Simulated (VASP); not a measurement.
# Au (R-3m) in VASP: a series of runs, part 2 of 2

VASP 6.6.1. The steps go on from the part before.

**4. Single point, r2SCAN**

Contents of POSCAR:

```
Au
1.0
   -2.0372681725      1.6781145129      1.6781145129
    1.6781145129     -2.0372681725      1.6781145129
    1.6781145129      1.6781145129     -2.0372681725
Au
1
Direct
    0.0000000000      0.0000000000      0.0000000000
```

Contents of INCAR.step1:

```
SYSTEM = Au
PREC = Accurate ; ENCUT = 520
ISMEAR = 0 ; SIGMA = 0.15
LREAL = .FALSE. ; LASPH = .TRUE.
NELM = 100 ; NBANDS = 12
GGA = PE ; ALGO = Normal
EDIFF = 1E-4 ; LWAVE = .TRUE.
LCHARG = .FALSE.
```

Contents of INCAR.step2:

```
SYSTEM = Au
PREC = Accurate ; ENCUT = 520
EDIFF = 1E-6 ; ISMEAR = 0
SIGMA = 0.15 ; LREAL = .FALSE.
LASPH = .TRUE. ; NELM = 100
ALGO = Normal ; ISIF = 2
LWAVE = .FALSE. ; LCHARG = .FALSE.
METAGGA = R2SCAN ; LMIXTAU = .TRUE.
NBANDS = 12 ; ISTART = 1
```

Contents of KPOINTS:

```
Automatic mesh
0
G
  22 22 22
  0 0 0
```

Potentials or basis: VASP PAW PBE potentials, release 64 (Au).

Started as:

```
cat potpaw_PBE.64/Au/POTCAR > POTCAR
cp INCAR.step1 INCAR
mpirun -np 1 vasp_std > vasp.out
cp INCAR.step2 INCAR
mpirun -np 1 vasp_std > vasp.out
```

OUTCAR:

```text
SYSTEM = Au
   PREC = Accurate
   ENCUT = 520
   EDIFF = 1E-6
   ISMEAR = 0
   LREAL = .FALSE.
   LASPH = .TRUE.
   NELM = 100
   ISIF = 2
   METAGGA = R2SCAN
   ISTART = 1

 ion  position               nearest neighbor table
   1  0.000  0.000  0.000-

  LATTYP: Found a trigonal (rhomboedric) cell.
 ALAT       =     3.1277145400
 COS(alpha) =    -0.4110840653

  Lattice vectors:

 A1 = (  -2.0372681725,   1.6781145129,   1.6781145129)
 A2 = (   1.6781145129,  -2.0372681725,   1.6781145129)
 A3 = (   1.6781145129,   1.6781145129,  -2.0372681725)

Analysis of symmetry for initial positions (statically):
=====================================================================
 Subroutine PRICEL returns:
 Original cell was already a primitive cell.

 Routine SETGRP: Setting up the symmetry group for a
 trigonal (rhombohedral) supercell.

 Subroutine GETGRP returns: Found 12 space group operations
 (whereof 12 operations were pure point group operations)
 out of a pool of 12 trial point group operations.

The static configuration has the point symmetry D_3d.

Analysis of symmetry for dynamics (positions and initial velocities):
=====================================================================
[... 170 lines left out ...]
      6       6.8088      2.00000
      7      22.3010      0.00000
      8      23.2052      0.00000
      9      23.2052      0.00000
     10      31.0937      0.00000
     11      31.0937      0.00000
     12      34.6450      0.00000
[... 331 lines left out ...]
 k-point    24 :      -0.4545    0.0455    0.0000
  band No.  band energies     occupation
      1       1.1741      2.00000
      2       2.1832      2.00000
      3       4.5852      2.00000
      4       4.9251      2.00000
      5       6.5450      2.00000
      6       8.8865      0.00000
      7      17.6930      0.00000
      8      21.0033      0.00000
      9      22.1517      0.00000
     10      29.3444      0.00000
     11      29.7723      0.00000
     12      31.1816      0.00000

 [... further k-points ...]

------------------------ aborting loop because EDIFF is reached ----------------------------------------

  FORCE on cell =-STRESS in cart. coord.  units (eV):
  Direction    XX          YY          ZZ          XY          YZ          ZX
  --------------------------------------------------------------------------------------
  -------------------------------------------------------------------------------------
  Total        4.3616167      4.3616167      4.3616167      5.5479277      5.5479277      5.5479277
  in kB      383.8124616    383.8124616    383.8124616    488.2051611    488.2051611    488.2051611
  external PRESSURE =     383.8124616 kB  Pullay stress =       0.0000000 kB

 VOLUME and BASIS-vectors are now :
 -----------------------------------------------------------------------------
  energy-cutoff  :      520.00
  volume of cell :       18.21
      direct lattice vectors                 reciprocal lattice vectors
    -2.037268173  1.678114513  1.678114513     0.073290020  0.342441298  0.342441298
     1.678114513 -2.037268173  1.678114513     0.342441298  0.073290020  0.342441298
     1.678114513  1.678114513 -2.037268173     0.342441298  0.342441298  0.073290020

 POSITION                                       TOTAL-FORCE (eV/Angst)
 -----------------------------------------------------------------------------------
      0.00000      0.00000      0.00000         0.000000      0.000000      0.000000
 -----------------------------------------------------------------------------------
    total drift:                               -0.000000     -0.000000      0.000000

  FREE ENERGIE OF THE ION-ELECTRON SYSTEM (eV)
  ---------------------------------------------------
  free  energy   TOTEN  =       -49.2895205119 eV

  energy  without entropy=      -49.2864880783  energy(sigma->0) =      -49.28800430
```

OUTCAR.step1:

```text
SYSTEM = Au
   PREC = Accurate
   ENCUT = 520
   ISMEAR = 0
   LREAL = .FALSE.
   LASPH = .TRUE.
   NELM = 100
[... 577 lines left out ...]
 -----------------------------------------------------------------------------------
      0.00000      0.00000      0.00000        -0.000000      0.000000      0.000000
 -----------------------------------------------------------------------------------
    total drift:                               -0.000000      0.000000      0.000000

  FREE ENERGIE OF THE ION-ELECTRON SYSTEM (eV)
  ---------------------------------------------------
  free  energy   TOTEN  =        -1.8835997628 eV

  energy  without entropy=       -1.8803653667  energy(sigma->0) =       -1.88198256
```

OSZICAR.step1:

```text
N       E                     dE             d eps       ncg     rms          rms(c)
DAV:   1     0.502249282040E+02    0.50225E+02   -0.55593E+03 25656   0.808E+02
DAV:   2    -0.141086067724E+01   -0.51636E+02   -0.49142E+02 28716   0.187E+02
DAV:   3    -0.210333686591E+01   -0.69248E+00   -0.69172E+00 29936   0.208E+01
DAV:   4    -0.210601861222E+01   -0.26817E-02   -0.26816E-02 28704   0.147E+00
DAV:   5    -0.210604116983E+01   -0.22558E-04   -0.22557E-04 30036   0.130E-01    0.130E+01
DAV:   6    -0.190760876870E+01    0.19843E+00   -0.50957E-01 27708   0.566E+00    0.833E+00
DAV:   7    -0.188618289047E+01    0.21426E-01   -0.63021E-02 29712   0.197E+00    0.297E+00
DAV:   8    -0.188359633343E+01    0.25866E-02   -0.41871E-03 27588   0.584E-01    0.142E-01
DAV:   9    -0.188359976281E+01   -0.34294E-05   -0.15209E-05 17668   0.358E-02
   1 F= -.18835998E+01 E0= -.18819826E+01  d E =-.323440E-02
```

Wall time 17 min (1 thread of Intel Xeon 8259CL, shared host); peak memory 0.3 GiB.

What came out:

- Free energy: -49.2895 eV
- Pressure: 38.4 GPa
- Band gap on the k mesh: zero (an odd number of electrons rules out a gap without spin polarisation)

Caveat: the cell stands under pressure; the PAW data sets were made with another functional, which shifts forces and pressure a little; spin-orbit coupling is left out, which moves the levels of the heavy elements.

**5. Single point, r2SCAN**

Contents of POSCAR:

```
Au
1.0
   -1.2759445813      1.6799115917      1.6799115917
    1.6799115917     -1.2759445813      1.6799115917
    1.6799115917      1.6799115917     -1.2759445813
Au
1
Direct
    0.0000000000      0.0000000000      0.0000000000
```

Contents of INCAR.step1:

```
SYSTEM = Au
PREC     = Accurate       ! precision mode
ENCUT    = 520            ! plane-wave cutoff, eV
ISMEAR   = 0              ! smearing method
SIGMA    = 0.15           ! smearing width, eV
LREAL    = .False.        ! projectors in reciprocal space
LASPH    = .True.         ! aspherical terms in the spheres
NELM     = 60             ! most SCF steps
NBANDS   = 12             ! bands
GGA      = PE             ! functional
ALGO     = Normal         ! electronic algorithm
EDIFF    = 1E-4           ! SCF threshold, eV
LWAVE    = .True.         ! write WAVECAR
LCHARG   = .False.        ! write CHGCAR
```

Contents of INCAR.step2:

```
SYSTEM = Au
PREC     = Accurate       ! precision mode
ENCUT    = 520            ! plane-wave cutoff, eV
EDIFF    = 1E-7           ! SCF threshold, eV
ISMEAR   = 0              ! smearing method
SIGMA    = 0.15           ! smearing width, eV
LREAL    = .False.        ! projectors in reciprocal space
LASPH    = .True.         ! aspherical terms in the spheres
NELM     = 60             ! most SCF steps
ALGO     = Normal         ! electronic algorithm
ISIF     = 2              ! what is computed and relaxed
LWAVE    = .False.        ! write WAVECAR
LCHARG   = .True.         ! write CHGCAR
METAGGA  = R2SCAN         ! meta-GGA
LMIXTAU  = .True.       
LELF     = .True.         ! ELF
LVHAR    = .True.       
NBANDS   = 12             ! bands
ISTART   = 1
```

Contents of KPOINTS:

```
Automatic mesh
0
Gamma
  22 22 22
  0 0 0
```

Started as:

```
cat potpaw_PBE.64/Au/POTCAR > POTCAR
cp INCAR.step1 INCAR
mpirun -np 1 vasp_std > vasp.out
cp INCAR.step2 INCAR
mpirun -np 1 vasp_std > vasp.out
```

Wall time 12 min (1 thread of Intel Xeon 8259CL, shared host); peak memory 0.28 GiB.

The run converged. Its results:

* Free energy: -50.4523 eV
* Pressure: 7.1 GPa
* Band gap on the k mesh: zero (an odd number of electrons rules out a gap without spin polarisation)

Stress tensor (GPa, compression positive):
```
 7.07 -1.99 -1.99
-1.99  7.07 -1.99
-1.99 -1.99  7.07
```

Levels at points of the mesh, in eV from the Fermi level:
```tsv
k point	band 2	band 3	band 4	band 5	band 6	band 7	band 8	band 9	band 10	band 11
(0.00, 0.00, 0.00)	-6.18	-6.18	-2.68	-2.17	-2.17	15.32	15.32	18.08	22.14	23.59
(0.50, 0.00, 0.00)	-6.23	-2.86	-2.81	-2.09	-0.75	2.61	15.28	16.91	23.50	23.90
(0.50, 0.50, 0.00)	-5.98	-3.23	-2.80	-0.63	1.68	6.17	7.58	15.84	18.35	21.44
(0.50, 0.50, 0.50)	-6.43	-4.20	-0.67	-0.67	7.22	7.22	8.25	11.59	16.77	16.77
```

Caveat: the cell stands under pressure; the PAW data sets were made with another functional, which shifts forces and pressure a little; spin-orbit coupling is left out, which moves the levels of the heavy elements.

**6. Summary**

| cell | gap on the mesh (eV) | pressure (GPa) |
| --- | --- | --- |
| a = 2.646 Å, angles 95.9°, 1 atom | none | 14.3 |
| a = 3.463 Å, angles 117.0°, 1 atom | none | 213.5 |
| a = 3.128 Å, angles 114.3°, 1 atom | none | 38.4 |
| a = 2.697 Å, angles 101.6°, 1 atom | none | 7.1 |

Alike in all rows: task single point; level r2SCAN; potentials or basis VASP PAW PBE potentials, release 64 (Au); no spin polarisation; k mesh 22 × 22 × 22; cutoff (eV) 520; smearing gaussian 0.15 eV.

Caveats: the cell stands under pressure; the PAW data sets were made with another functional, which shifts forces and pressure a little; spin-orbit coupling is left out, which moves the levels of the heavy elements; atoms lie so close that the PAW spheres overlap strongly, which falsifies energies and pressures (at least some runs).

Total energies depend on the potentials used, so only differences within one code and one set of settings carry meaning.
